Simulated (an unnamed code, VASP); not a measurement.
**MnCo: VASP beside the unnamed code**

INCAR

```
SYSTEM = MnCo
PREC = Accurate
ENCUT = 600
EDIFF = 1E-6
ISMEAR = -1
SIGMA = 0.1
LREAL = .FALSE.
LASPH = .TRUE.
NELM = 200
ALGO = Normal
ISIF = 2
LWAVE = .FALSE.
LCHARG = .FALSE.
LNONCOLLINEAR = .TRUE.
MAGMOM = 0 0 4 0 0 2.5
LORBIT = 11
LSORBIT = .TRUE.
GGA_COMPAT = .FALSE.
LORBMOM = .TRUE.
LMAXMIX = 4
NBANDS = 34
```

The input KPOINTS:

```
regular mesh
0
G
  5 5 5
  0 0 0
```

Contents of POSCAR:

```
MnCo
1.0
    2.8536000000      0.0000000000      0.0000000000
    0.0000000000      2.8536000000      0.0000000000
    0.0000000000      0.0000000000      2.8536000000
Mn Co
1 1
Direct
    0.0000000000      0.0000000000      0.0000000000
    0.5000000000      0.5000000000      0.5000000000
```

Input for the unnamed code:

```yaml
crystal:
  lattice:
    - [2.8536, 0.0, 0.0]
    - [0.0, 2.8536, 0.0]
    - [0.0, 0.0, 2.8536]
  atoms:
    - { symbol: Mn, position: [0.0, 0.0, 0.0], spin: 4.0, spin_axis: [0.0, 0.0, 1.0] }
    - { symbol: Co, position: [0.5, 0.5, 0.5], spin: 2.5, spin_axis: [0.0, 0.0, 1.0] }
basis:
  ecutwfc: 510.0
kpoints:
  mp_grid:
    grid: [5, 5, 5]
hamiltonian:
  xc: lda
magnetization:
  noncollinear: true
  spin_orbit: true
scf:
  occupations:
    method: fermi_dirac
    width: 0.1
```

Alike in both runs: task single point; functional LDA; k mesh 5 × 5 × 5; occupations fermi-dirac, width 0.1 eV; non-collinear spin, spin-orbit coupling.

|  | VASP | unnamed code |
| --- | --- | --- |
| version | VASP 6.6.1 | unnamed code |
| potentials or method | VASP PAW LDA potentials, release 64 (Mn_pv, Co), cutoff 600 eV | plane waves, PAW |
| valence electrons in the cell | 22 | 32 |

The unnamed code gave:

| Property | Result |
| --- | --- |
| net moment per atom (μB) | 1.97 |

Question: Which values does VASP return?

Answer: net moment per atom (μB): 1.96.

LDA's correlation is that of Perdew and Zunger in VASP and of Perdew and Wang (1992) in the unnamed code. VASP's potentials hold 22 valence electrons a cell and the unnamed code's 32, so a difference there can come from the potentials and not from the codes.

The k mesh is coarse, so the values compare programs but aren't converged.
